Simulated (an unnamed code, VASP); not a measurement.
## Ti in VASP and in the unnamed code

File INCAR:

```
SYSTEM = Ti
PREC     = Accurate       ! precision mode
ENCUT    = 500            ! plane-wave cutoff, eV
EDIFF    = 1E-6           ! SCF threshold, eV
ISMEAR   = 0              ! smearing method
SIGMA    = 0.15           ! smearing width, eV
LREAL    = .FALSE.        ! projectors in reciprocal space
LASPH    = .TRUE.         ! aspherical terms in the spheres
NELM     = 120            ! most SCF steps
ALGO     = Normal         ! electronic algorithm
ISIF     = 2              ! what is computed and relaxed
LWAVE    = .FALSE.        ! write WAVECAR
LCHARG   = .FALSE.        ! write CHGCAR
GGA      = PE             ! functional
NBANDS   = 25             ! bands
GGA_COMPAT= .FALSE.
```

KPOINTS

```
Automatic mesh
0
G
  12 12 14
  0 0 0
```

POSCAR

```
Ti
1.0
    4.5790987804      0.0000000000      0.0000000000
   -2.2895493902      3.9656158702      0.0000000000
    0.0000000000      0.0000000000      2.8317615649
Ti
3
Direct
   -0.0284949435     -0.0569898869      0.0000000000
    0.3475808051      0.6951616101      0.5000000000
    0.6809141384      0.3618282768      0.5000000000
```

Input for the unnamed code:

```yaml
crystal:
  lattice:
    - [4.5790987804, 0.0, 0.0]
    - [-2.2895493902, 3.9656158702, 0.0]
    - [0.0, 0.0, 2.8317615649]
  atoms:
    - { symbol: Ti, position: [-0.0284949435, -0.0569898869, 0.0] }
    - { symbol: Ti, position: [0.3475808051, 0.6951616101, 0.5] }
    - { symbol: Ti, position: [0.6809141384, 0.3618282768, 0.5] }
basis:
  ecutwfc: 520.0
kpoints:
  mp_grid: { grid: [12, 12, 14] }
hamiltonian:
  xc: pbe
  pseudopotentials: { kind: paw, paw: { folder: soft_1 } }
scf:
  occupations: { method: gaussian, width: 0.15 }
output:
  forces: true
  stress: true
  eigenvalues: true
```

Change from the starting cell: mode 6 frozen in at -0.226 Å, equal normal strain along x, y and z +0.0000.

Alike in both runs: task single point; functional PBE; k mesh 12 × 12 × 14; occupations gaussian, width 0.15 eV; no spin polarisation.

```csv
,VASP,unnamed code
version,VASP 6.6.1,unnamed code
potentials or method,"VASP PAW PBE potentials, release 64 (Ti_sv)","scalar-relativistic, plane waves, PAW"
plane-wave cutoff (eV),500,520
valence electrons in the cell,36,36
```

The unnamed code gave:

```
gap on the k mesh at the Fermi level (eV)                     : none
pressure (GPa)                                                : 2.9
traceless stress, the component that is largest in VASP (GPa) : 2.28
rms of the force components (eV/Å)                            : 0.707
```

**Question.** What did VASP give for the same quantities?

**Answer.** gap on the k mesh at the Fermi level (eV): none; pressure (GPa): 2.6; traceless stress, the component that is largest in VASP (GPa): 2.28; rms of the force components (eV/Å): 0.702.

Atom by atom the forces differ by 0.005 eV/Å (rms over components). A gap of «none» marks a metal or a gap that the smearing closes. The functional is the same, so the differences come from potentials, cutoffs and numerics.

Time and hardware:

|  | VASP | unnamed code |
| --- | --- | --- |
| wall time | not given | 55 s |
| run on | 1 core | 2 threads |
| processor | virtual AMD Turin | Arm Neoverse N1 |
| launch command | `mpirun -np 1 vasp_std > vasp.out` | `dft run input.yaml --threads 2 --pin off --max-ram 4096MiB --backend cpu --events-out ev --progress --plain --runs-dir out` |

Each time is that of a single run on a host shared with other jobs, which can slow it. A run may also have computed things that aren't shown. The unnamed code was a development build. These times show the scale of the cost.
